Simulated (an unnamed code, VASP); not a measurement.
# CuSn3: VASP beside the unnamed code

```xyz
4
Lattice="-2.2694 2.2694 4.9348 2.2694 -2.2694 4.9348 2.2694 2.2694 -4.9348" Properties=species:S:1:pos:R:3 pbc="T T T"
Sn    0.0000    0.0000    4.9348
Sn    2.2694    0.0000    2.4674
Sn    0.0000    2.2694    2.4674
Cu    0.0000    0.0000    0.0000
```

Change from the starting cell: volume scaled by 1.04.

Alike in both runs: task single point; functional LDA; k mesh 8 × 8 × 8; occupations fermi-dirac, width 0.05 eV; no spin polarisation.

|  | VASP | unnamed code |
| --- | --- | --- |
| version | VASP 6.6.1 | unnamed code |
| potentials or method | VASP PAW LDA potentials, release 64 (Sn_d, Cu), cutoff 520 eV | all-electron LAPW, scalar-relativistic |

|  | VASP | unnamed code | unnamed code less VASP |
| --- | --- | --- | --- |
| gap on the k mesh at the Fermi level (eV) | none | none | - |
| pressure (GPa) | -7.1 | -7.1 | +0.02 |
| traceless stress, the component that is largest in VASP (GPa) | -0.12 | -0.12 | -0.004 |

LDA's correlation is that of Perdew and Zunger in VASP and of Perdew and Wang (1992) in the unnamed code. A gap of «none» marks a metal or a gap that the smearing closes. The unnamed code ran all-electron here, and VASP with PAW potentials.

Run times:

- unnamed code: 26 s of wall time on 2 threads of an Arm Neoverse V2, started by `dft run input.yaml --threads 2 --pin off --max-ram 8192MiB --backend cpu --events-out ev --progress --plain --runs-dir out`.

Each run was timed once on a host shared with other jobs, which can slow it. A time includes anything else that the run computed. The unnamed code was a development build.
